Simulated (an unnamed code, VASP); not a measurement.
## One calculation of Ca2B3, two programs

```
Ca B
1.0
     1.63356    0.94314    8.06203
    -1.63356    0.94314    8.06203
     0.00000   -1.88627    8.06203
Ca B
2 3
Direct
  0.41453 0.41453 0.41453
  0.58547 0.58547 0.58547
  0.00000 0.00000 0.00000
  0.16647 0.16647 0.16647
  0.83353 0.83353 0.83353
```

Alike in both runs: functional PBE; k mesh 12 × 12 × 12; occupations gaussian, width 0.1 eV; no spin polarisation.

The unnamed code relaxed the structure, and its values are those at the end. VASP's run is a single point on that final structure, the one shown.

|  | VASP | unnamed code |
| --- | --- | --- |
| version | VASP 6.6.1 | unnamed code |
| potentials or method | VASP PAW PBE potentials, release 64 (Ca_sv, B) | scalar-relativistic, plane waves, PAW |
| plane-wave cutoff (eV) | 520 | 420 |
| valence electrons in the cell | 29 | 29 |

VASP gave:

```
gap on the k mesh at the Fermi level (eV) : none
pressure (GPa)                            : 0.2
rms of the force components (eV/Å)        : 0.004
```

Problem. Which values does the unnamed code return?

Solution. gap on the k mesh at the Fermi level (eV): none; pressure (GPa): 0.0; rms of the force components (eV/Å): 0.000.

A gap of «none» marks a metal or a gap that the smearing closes. With one functional, cell and mesh, what is left measures potentials, basis and numerics.

Time and hardware:

|  | unnamed code | VASP |
| --- | --- | --- |
| wall time | 68 s | not given |
| run on | 1 thread | 1 core |
| processor | Arm Neoverse V1 | Intel Xeon 6975P-C (Granite Rapids) |
| launch command | `dft run input.yaml --threads 1 --pin off --max-ram 2560MiB --backend cpu --events-out ev --progress --plain --runs-dir out` | `mpirun -np 1 vasp_std > vasp.out` |

Each run was timed once on a shared host, so it is rough. The unnamed code's time covers its whole relaxation, of 4 steps. The unnamed code was a development build.
